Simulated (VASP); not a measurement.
Input of a VASP 6.6.1 run:

POSCAR

```
GaBSb2
1.0
    3.9942036189      0.0000000000      0.0000000000
    0.0000000000      3.9942036189      0.0000000000
    0.0000000000      0.0000000000      5.8003749963
B Sb Ga
1 2 1
Direct
    0.0000000000      0.0000000000      0.0000000000
    0.0000000000      0.5000000000      0.2172915758
    0.5000000000      0.0000000000      0.7827084242
    0.5000000000      0.5000000000      0.5000000000
```

The input INCAR.step1:

```
PREC = Accurate
ENCUT = 550
ISMEAR = -1
SIGMA = 0.02
LREAL = F
LASPH = T
NELM = 120
NBANDS = 21
GGA = PE
ALGO = Normal
EDIFF = 1E-5
LWAVE = T
LCHARG = F
GGA_COMPAT = F
```

File INCAR.step2:

```
PREC = Accurate
ENCUT = 550
EDIFF = 1E-6
ISMEAR = -1
SIGMA = 0.02
LREAL = F
LASPH = T
NELM = 120
ALGO = Normal
ISIF = 2
LWAVE = F
LCHARG = T
METAGGA = R2SCAN
LMIXTAU = T
LELF = T
LVHAR = T
NBANDS = 21
ISTART = 1
GGA_COMPAT = F
```

File KPOINTS:

```
regular mesh
0
Gamma
  6 6 4
```

Potentials or basis: VASP PAW PBE potentials, release 64 (B, Sb, Ga_d).

Run with:

```sh
$ cat potpaw_PBE.64/B/POTCAR potpaw_PBE.64/Sb/POTCAR potpaw_PBE.64/Ga_d/POTCAR > POTCAR
$ cp INCAR.step1 INCAR
$ mpirun -np 1 vasp_std > vasp.out
$ cp INCAR.step2 INCAR
$ mpirun -np 1 vasp_std > vasp.out
```

Question: Estimate the band gap on the k mesh.

Answer: Zero (filled and empty bands overlap).

Question: What does it give for the pressure?

Answer: 0.2 GPa.

Forces on the atoms (eV/Å):
```
B    0.000  0.000  0.000
Sb   0.000  0.000  0.017
Sb   0.000  0.000 -0.017
Ga   0.000  0.000  0.000
```

Caveat: semilocal functionals underestimate gaps, and a narrow one can read as zero; the PAW data sets were made with another functional, which shifts forces and pressure a little; spin-orbit coupling is left out, which moves the levels of the heavy elements.

The r2SCAN single point behind this (4 atoms in its input) took 2.6 min of wall time on one MPI rank of Intel Xeon (Emerald Rapids). The host was shared, so the time is rough.
